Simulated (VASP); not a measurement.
# MnO (Cm) in VASP: settings compared

MnO is run at these levels: PBE, r2SCAN; tasks: single point.

Everything below comes from runs of VASP 6.6.1. Logs are shortened: lines on timing, memory, paths and dates and some standing lists are left out, and cuts for length are marked.

## 1. The cell of the first run

Symmetry: Cm, No. 8, monoclinic system. Conventional cell: a = 5.943 Å, b = 3.434 Å, c = 3.440 Å, α = 90.00°, β = 125.23°, γ = 90.00°. Within 2.8 Å of Mn (site symmetry m) lie 4 O at 2.10 Å. Within 2.8 Å of O (site symmetry m) lie 4 Mn at 2.10 Å.

## 2. Single point, PBE, collinear spin, ferromagnetic start

INCAR reads:

```
  PREC = Accurate
  ENCUT = 520
  EDIFF = 1E-6
  ISMEAR = 0
  SIGMA = 0.011
  LREAL = F
  LASPH = T
  NELM = 150
  ALGO = Normal
  ISIF = 2
  LWAVE = F
  LCHARG = T
  ISPIN = 2
  MAGMOM = 4 0
  LORBIT = 11
  LMAXMIX = 4
  GGA = PE
  LELF = T
  LVHAR = T
  NBANDS = 20
```

KPOINTS reads:

```
Automatic mesh
0
Gamma
  9 9 9
```

POSCAR reads:

```
MnO
1.0
    2.9712935166     -1.7169813801      0.0000000000
    2.9712935166      1.7169813801      0.0000000000
   -1.9846287531      0.0000000000      2.8103092467
Mn O
1 1
Direct
    0.5001990000      0.5001990000      0.5006650000
    0.7498025000      0.7498025000      0.2493360000
```

Potentials or basis: VASP PAW PBE potentials, release 64 (Mn_pv, O).

Started as:

```console
> cat potpaw_PBE.64/Mn_pv/POTCAR potpaw_PBE.64/O/POTCAR > POTCAR
> mpirun -np 1 vasp_std > vasp.out
```

OUTCAR:

```text
PREC = Accurate
   ENCUT = 520
   EDIFF = 1E-6
   ISMEAR = 0
   LREAL = F
   LASPH = T
   NELM = 150
   ISIF = 2
   ISPIN = 2
   LORBIT = 11
   GGA = PE

 ion  position               nearest neighbor table
   1  0.500  0.500  0.501-   2 2.10   2 2.10   2 2.10   2 2.10
   2  0.750  0.750  0.249-   1 2.10   1 2.10   1 2.10   1 2.10

  LATTYP: Found a base centered monoclinic cell.
 ALAT       =     5.9425870332
 B/A-ratio  =     0.5778565364
 C/A-ratio  =     0.5789455757
 COS(beta)  =    -0.5768541066

  Lattice vectors:

 A1 = (   2.9712935166,  -1.7169813801,   0.0000000000)
 A2 = (   2.9712935166,   1.7169813801,   0.0000000000)
 A3 = (  -1.9846287531,   0.0000000000,   2.8103092467)

Analysis of symmetry for initial positions (statically):
=====================================================================
 Subroutine PRICEL returns:
 Original cell was already a primitive cell.

 Routine SETGRP: Setting up the symmetry group for a
 base centered monoclinic supercell.

 Subroutine GETGRP returns: Found  2 space group operations
 (whereof  2 operations were pure point group operations)
 out of a pool of  4 trial point group operations.

The static configuration has the point symmetry C_1h.

Analysis of symmetry for dynamics (positions and initial velocities):
=====================================================================
 Subroutine PRICEL returns:
 Original cell was already a primitive cell.

 Routine SETGRP: Setting up the symmetry group for a
 base centered monoclinic supercell.

 Subroutine GETGRP returns: Found  2 space group operations
 (whereof  2 operations were pure point group operations)
 out of a pool of  4 trial point group operations.

The dynamic configuration has the point symmetry C_1h.

Analysis of structural, dynamic, and magnetic symmetry:
=====================================================================
 Subroutine PRICEL returns:
 Original cell was already a primitive cell.

 Routine SETGRP: Setting up the symmetry group for a
 base centered monoclinic supercell.

 Subroutine GETGRP returns: Found  2 space group operations
 (whereof  2 operations were pure point group operations)
 out of a pool of  4 trial point group operations.

The overall configuration has the point symmetry C_1h.

 Subroutine INISYM returns: Found  2 space group operations
 (whereof  2 operations are pure point group operations),
 and found     1 'primitive' translations

----------------------------------------------------------------------------------------

                                     Primitive cell

  volume of cell :      28.6745

  direct lattice vectors                    reciprocal lattice vectors
     2.971293517 -1.716981380  0.000000000     0.168276879 -0.291208749  0.118836435
     2.971293517  1.716981380  0.000000000     0.168276879  0.291208749  0.118836435
    -1.984628753  0.000000000  2.810309247     0.000000000  0.000000000  0.355832726

  length of vectors
     3.431706605  3.431706605  3.440434471     0.356709605  0.356709605  0.355832726

  position of ions in fractional coordinates (direct lattice)
     0.500199000  0.500199000  0.500665000
     0.749802500  0.749802500  0.249336000

  ion indices of the primitive-cell ions
   primitive index   ion index
                 1           1
                 2           2

----------------------------------------------------------------------------------------

 KPOINTS: Automatic mesh

Automatic generation of k-mesh.
 Grid dimensions read from file:
 generate k-points for:    9    9    9

 Generating k-lattice:

  Cartesian coordinates                     Fractional coordinates (reciprocal lattice)
     0.018697431 -0.032356528  0.013204048     0.111111111  0.000000000  0.000000000
     0.018697431  0.032356528  0.013204048     0.000000000  0.111111111  0.000000000
     0.000000000  0.000000000  0.039536970     0.000000000  0.000000000  0.111111111

  Length of vectors
     0.039634401  0.039634401  0.039536970

  Shift w.r.t. Gamma in fractional coordinates (k-lattice)
     0.000000000  0.000000000  0.000000000

 Subroutine IBZKPT returns following result:
 ===========================================

 Found    205 irreducible k-points:

 Following reciprocal coordinates:
            Coordinates               Weight
  0.000000  0.000000  0.000000      1.000000
  0.111111 -0.000000  0.000000      4.000000
  0.222222  0.000000  0.000000      4.000000
  0.333333 -0.000000  0.000000      4.000000
  0.444444  0.000000  0.000000      4.000000
  0.111111  0.111111  0.000000      2.000000
[... 16 lines left out ...]
 -0.333333  0.333333  0.000000      2.000000
  0.444444  0.444444  0.000000      2.000000
 [... further k-points ...]
   k-points           NKPTS =    205   k-points in BZ     NKDIM =    205   number of bands    NBANDS=     20
   number of dos      NEDOS =    301   number of ions     NIONS =      2
   total plane-waves  NPLWV =  21952
[... 106 lines left out ...]
     19      20.9399      0.00000
     20      26.2900      0.00000

 k-point     4 :       0.3333   -0.0000    0.0000
  band No.  band energies     occupation
      1     -45.5574      1.00000
      2     -45.5432      1.00000
      3     -45.5422      1.00000
      4     -14.0694      1.00000
      5      -1.4676      1.00000
      6      -0.5641      1.00000
[... 429 lines left out ...]
 k-point    23 :      -0.3333    0.3333    0.0000
  band No.  band energies     occupation
      1     -45.5577      1.00000
      2     -45.5543      1.00000
      3     -45.5456      1.00000
      4     -13.8760      1.00000
      5      -1.1146      1.00000
      6      -0.6230      1.00000
[... 12 lines left out ...]
     19      25.3604      0.00000
     20      26.4366      0.00000

 k-point    24 :       0.4444    0.4444    0.0000
  band No.  band energies     occupation
      1     -45.5624      1.00000
      2     -45.5485      1.00000
      3     -45.5480      1.00000
      4     -13.8611      1.00000
      5      -1.7040      1.00000
      6      -0.0202      1.00000
[... 12 lines left out ...]
     19      26.0199      0.00000
     20      29.1098      0.00000

 [... further k-points ...]

 spin component 2

 k-point     1 :       0.0000    0.0000    0.0000
  band No.  band energies     occupation
      1     -40.7770      1.00000
      2     -40.7767      1.00000
      3     -40.7756      1.00000
      4     -13.9625      1.00000
      5       0.5023      1.00000
      6       0.5168      1.00000
[... 12 lines left out ...]
     19      23.2316      0.00000
     20      23.2509      0.00000

 k-point     2 :       0.1111   -0.0000    0.0000
  band No.  band energies     occupation
      1     -40.7804      1.00000
      2     -40.7775      1.00000
      3     -40.7762      1.00000
      4     -13.9171      1.00000
      5       0.2610      1.00000
      6       0.5262      1.00000
[... 12 lines left out ...]
     19      22.6956      0.00000
     20      25.0368      0.00000

 k-point     3 :       0.2222    0.0000    0.0000
  band No.  band energies     occupation
      1     -40.7897      1.00000
      2     -40.7789      1.00000
      3     -40.7777      1.00000
      4     -13.8008      1.00000
      5      -0.2118      1.00000
      6       0.5792      1.00000
[... 12 lines left out ...]
     19      22.3535      0.00000
     20      27.5702      0.00000

 k-point     4 :       0.3333   -0.0000    0.0000
  band No.  band energies     occupation
      1     -40.8001      1.00000
      2     -40.7805      1.00000
      3     -40.7792      1.00000
      4     -13.6672      1.00000
      5      -0.5789      1.00000
      6       0.6322      1.00000
[... 429 lines left out ...]
 k-point    23 :      -0.3333    0.3333    0.0000
  band No.  band energies     occupation
      1     -40.8011      1.00000
      2     -40.7951      1.00000
      3     -40.7838      1.00000
      4     -13.4779      1.00000
      5      -0.2124      1.00000
      6       0.0343      1.00000
[... 12 lines left out ...]
     19      26.2982      0.00000
     20      27.5393      0.00000

 k-point    24 :       0.4444    0.4444    0.0000
  band No.  band energies     occupation
      1     -40.8067      1.00000
      2     -40.7878      1.00000
      3     -40.7870      1.00000
      4     -13.4633      1.00000
      5      -0.7717      1.00000
      6       0.7434      1.00000
[... 12 lines left out ...]
     19      26.5929      0.00000
     20      30.0041      0.00000

 [... further k-points ...]

------------------------ aborting loop because EDIFF is reached ----------------------------------------

  FORCE on cell =-STRESS in cart. coord.  units (eV):
  Direction    XX          YY          ZZ          XY          YZ          ZX
  --------------------------------------------------------------------------------------
  -------------------------------------------------------------------------------------
  Total       -0.6337635     -0.6348487     -0.6705076      0.0000000      0.0000000      0.0038645
  in kB      -35.4113546    -35.4719927    -37.4644198      0.0000000      0.0000000      0.2159278
  external PRESSURE =     -36.1159224 kB  Pullay stress =       0.0000000 kB

 VOLUME and BASIS-vectors are now :
 -----------------------------------------------------------------------------
  energy-cutoff  :      520.00
  volume of cell :       28.67
      direct lattice vectors                 reciprocal lattice vectors
     2.971293517 -1.716981380  0.000000000     0.168276879 -0.291208749  0.118836435
     2.971293517  1.716981380  0.000000000     0.168276879  0.291208749  0.118836435
    -1.984628753  0.000000000  2.810309247     0.000000000  0.000000000  0.355832726

 POSITION                                       TOTAL-FORCE (eV/Angst)
 -----------------------------------------------------------------------------------
      1.97884      0.00000      1.40702         0.001122      0.000000      0.002298
      3.96093      0.00000      0.70071        -0.001122      0.000000     -0.002298
 -----------------------------------------------------------------------------------
    total drift:                                0.000030      0.000000     -0.000216

  FREE ENERGIE OF THE ION-ELECTRON SYSTEM (eV)
  ---------------------------------------------------
  free  energy   TOTEN  =       -16.4041114167 eV

  energy  without entropy=      -16.4040826360  energy(sigma->0) =      -16.40409703

 total charge

# of ion       s       p       d       tot
------------------------------------------
    1        0.224   6.196   4.921  11.342
    2        1.554   3.424   0.000   4.978
--------------------------------------------------
tot          1.778   9.620   4.921  16.319

 magnetization (x)

# of ion       s       p       d       tot
------------------------------------------
    1        0.037   0.054   4.348   4.439
    2        0.018   0.165   0.000   0.183
--------------------------------------------------
tot          0.055   0.219   4.348   4.622
```

Wall time 5.6 min (1 thread of AMD EPYC 7R43 (Zen 3), shared host); peak memory 0.26 GiB.

Results:

```
Free energy                                           : -16.4041 eV
Pressure                                              : -3.6 GPa
Band gap on the k mesh                                : zero (filled and empty bands overlap)
Net moment                                            : 5.00 μB per cell
Site moments                                          : Mn +4.44; O +0.18 μB
Valence electrons inside the program's atomic spheres : Mn 11.34; O 4.98
```

Forces in eV/Å, atoms in the order of the input:
```
Mn   0.001  0.000  0.002
O   -0.001  0.000 -0.002
```

Caveat: a cell with one magnetic atom can't hold antiferromagnetic order, which such compounds often take; semilocal functionals often make such compounds metallic where correlation or magnetic order opens a gap, which also shifts bond lengths. With open d or f shells a metallic result of PBE can be an artefact of self-interaction; +U or a hybrid may open a gap.

## 3. Single point, r2SCAN, collinear spin, ferromagnetic start

This run uses another cell than the first one, of 13.48 Å³/atom, 0.940 times its volume.

POSCAR reads:

```
MnO
1.0
    2.9106378538     -1.6819311089      0.0000000000
    2.9106378538      1.6819311089      0.0000000000
   -1.9441147575      0.0000000000      2.7529398993
Mn O
1 1
Direct
    0.5001990000      0.5001990000      0.5006650000
    0.7498025000      0.7498025000      0.2493360000
```

INCAR.step1 reads:

```
PREC     = Accurate       # precision mode
ENCUT    = 520            # plane-wave cutoff, eV
ISMEAR   = -1             # smearing method
SIGMA    = 0.05           # smearing width, eV
LREAL    = False          # projectors in reciprocal space
LASPH    = True           # aspherical terms in the spheres
NELM     = 150            # most SCF steps
ISPIN    = 2              # spin polarisation
MAGMOM   = 4 0            # initial moments
LMAXMIX  = 4              # l up to which the mixer works
NBANDS   = 20             # bands
GGA      = PE             # functional
ALGO     = Normal         # electronic algorithm
EDIFF    = 1E-4           # SCF threshold, eV
LWAVE    = True           # write WAVECAR
LCHARG   = False          # write CHGCAR
```

INCAR.step2 reads:

```
PREC     = Accurate       # precision mode
ENCUT    = 520            # plane-wave cutoff, eV
EDIFF    = 1E-6           # SCF threshold, eV
ISMEAR   = -1             # smearing method
SIGMA    = 0.05           # smearing width, eV
LREAL    = False          # projectors in reciprocal space
LASPH    = True           # aspherical terms in the spheres
NELM     = 150            # most SCF steps
ALGO     = Normal         # electronic algorithm
ISIF     = 2              # what is computed and relaxed
LWAVE    = False          # write WAVECAR
LCHARG   = False          # write CHGCAR
ISPIN    = 2              # spin polarisation
MAGMOM   = 4 0            # initial moments
LORBIT   = 11             # projections on sites
LMAXMIX  = 4              # l up to which the mixer works
METAGGA  = R2SCAN         # meta-GGA
LMIXTAU  = True         
NBANDS   = 20             # bands
ISTART   = 1
```

KPOINTS is that of step 2.

Potentials or basis: VASP PAW PBE potentials, release 64 (Mn_pv, O).

Started as:

```console
> cat potpaw_PBE.64/Mn_pv/POTCAR potpaw_PBE.64/O/POTCAR > POTCAR
> cp INCAR.step1 INCAR
> mpirun -np 1 vasp_std > vasp.out
> cp INCAR.step2 INCAR
> mpirun -np 1 vasp_std > vasp.out
```

Wall time 7 min (1 thread of Intel Xeon 6975P-C (Granite Rapids), shared host); peak memory 0.3 GiB.

The run converged. Its results:

* Free energy: -24.3837 eV
* Pressure: 1.4 GPa
* Net moment: 5.00 μB per cell
* Site moments: Mn +4.49; O +0.19 μB
* Valence electrons inside the program's atomic spheres: Mn 11.40; O 5.04

Forces on the atoms (eV/Å):
```
Mn   0.002  0.000  0.001
O   -0.002  0.000 -0.001
```

Stress tensor (GPa, compression positive):
```
1.44 0.00 0.03
0.00 1.45 0.00
0.03 0.00 1.21
```

Levels at points of the mesh, in eV from the Fermi level:
Spin up:
```tsv
k point	band 8	band 9	band 10	band 11	band 12	band 13	band 14	band 15	band 16	band 17
(0.00, 0.00, 0.00)	-3.04	-3.04	-1.10	-0.04	-0.04	-0.03	12.85	12.92	12.92	17.77
```
Spin down:
```
           k point  band 3  band 4  band 5  band 6  band 7  band 8  band 9  band 10  band 11  band 12
(0.00, 0.00, 0.00)  -46.29  -20.28   -4.73   -4.71   -4.71    0.51    2.73     2.73     4.63     4.63
```

Caveat: the PAW data sets were made with another functional, which shifts forces and pressure a little; a cell with one magnetic atom can't hold antiferromagnetic order, which such compounds often take; semilocal functionals often make such compounds metallic where correlation or magnetic order opens a gap, which also shifts bond lengths.

## 4. Single point, r2SCAN, collinear spin, ferromagnetic start

This run uses another cell than the first one, of 13.76 Å³/atom, 0.960 times its volume.

POSCAR reads:

```
MnO
1.0
    2.9311359788     -1.6937760844      0.0000000000
    2.9311359788      1.6937760844      0.0000000000
   -1.9578061576      0.0000000000      2.7723274387
Mn O
1 1
Direct
    0.5001990000      0.5001990000      0.5006650000
    0.7498025000      0.7498025000      0.2493360000
```

INCAR.step1 reads:

```
PREC = Accurate
ENCUT = 520
ISMEAR = -1
SIGMA = 0.05
LREAL = False
LASPH = True
NELM = 150
ISPIN = 2
MAGMOM = 4 0
LMAXMIX = 4
NBANDS = 20
GGA = PE
ALGO = Normal
EDIFF = 1E-4
LWAVE = True
LCHARG = False
```

INCAR.step2 reads:

```
PREC = Accurate
ENCUT = 520
EDIFF = 1E-6
ISMEAR = -1
SIGMA = 0.05
LREAL = False
LASPH = True
NELM = 150
ALGO = Normal
ISIF = 2
LWAVE = False
LCHARG = False
ISPIN = 2
MAGMOM = 4 0
LORBIT = 11
LMAXMIX = 4
METAGGA = R2SCAN
LMIXTAU = True
NBANDS = 20
ISTART = 1
```

KPOINTS is that of step 3.

Started as:

```console
> cat potpaw_PBE.64/Mn_pv/POTCAR potpaw_PBE.64/O/POTCAR > POTCAR
> cp INCAR.step1 INCAR
> mpirun -np 1 vasp_std > vasp.out
> cp INCAR.step2 INCAR
> mpirun -np 1 vasp_std > vasp.out
```

It took 7 min on 1 thread of Intel Xeon 6975P-C (Granite Rapids), shared host; peak memory 0.31 GiB.

It converged, with:

```
Free energy                                           : -24.3838 eV
Pressure                                              : -1.4 GPa
Net moment                                            : 5.00 μB per cell
Site moments                                          : Mn +4.49; O +0.18 μB
Valence electrons inside the program's atomic spheres : Mn 11.38; O 5.03
```

Forces in eV/Å, atoms in the order of the input:
```
Mn   0.002  0.000  0.000
O   -0.002  0.000  0.000
```

Stress tensor (GPa, compression positive):
```
-1.30  0.00  0.03
 0.00 -1.29  0.00
 0.03  0.00 -1.52
```

Levels at points of the mesh, in eV from the Fermi level:
Spin up:
```csv
k point,band 8,band 9,band 10,band 11,band 12,band 13,band 14,band 15,band 16,band 17
"(0.00, 0.00, 0.00)",-3.00,-2.99,-1.06,-0.05,-0.05,-0.05,12.74,12.81,12.82,17.66
```
Spin down:
```csv
k point,band 4,band 5,band 6,band 7,band 8,band 9,band 10,band 11
"(0.00, 0.00, 0.00)",-20.10,-4.56,-4.55,-4.54,0.53,2.78,2.79,4.62
```

Caveat: the PAW data sets were made with another functional, which shifts forces and pressure a little; a cell with one magnetic atom can't hold antiferromagnetic order, which such compounds often take; semilocal functionals often make such compounds metallic where correlation or magnetic order opens a gap, which also shifts bond lengths.

## 5. Summary

```tsv
level	cell	smearing	pressure (GPa)	moment (μB)
PBE	a = 3.432, b = 3.432, c = 3.440 Å, angles 120.0, 120.0, 60.0°, 2 atoms	gaussian 0.011 eV	-3.6	5.00
r2SCAN	a = 3.362, b = 3.362, c = 3.370 Å, angles 120.0, 120.0, 60.0°, 2 atoms	fermi-dirac 0.05 eV	1.4	5.00
r2SCAN	a = 3.385, b = 3.385, c = 3.394 Å, angles 120.0, 120.0, 60.0°, 2 atoms	fermi-dirac 0.05 eV	-1.4	5.00
```

Alike in all rows: task single point; potentials or basis VASP PAW PBE potentials, release 64 (Mn_pv, O); spin collinear, ferromagnetic start; k mesh 9 × 9 × 9; cutoff (eV) 520.

Caveats: a cell with one magnetic atom can't hold antiferromagnetic order, which such compounds often take; semilocal functionals often make such compounds metallic where correlation or magnetic order opens a gap, which also shifts bond lengths; the PAW data sets were made with another functional, which shifts forces and pressure a little (some runs).

Absolute energies hang on the potentials; compare differences alone.
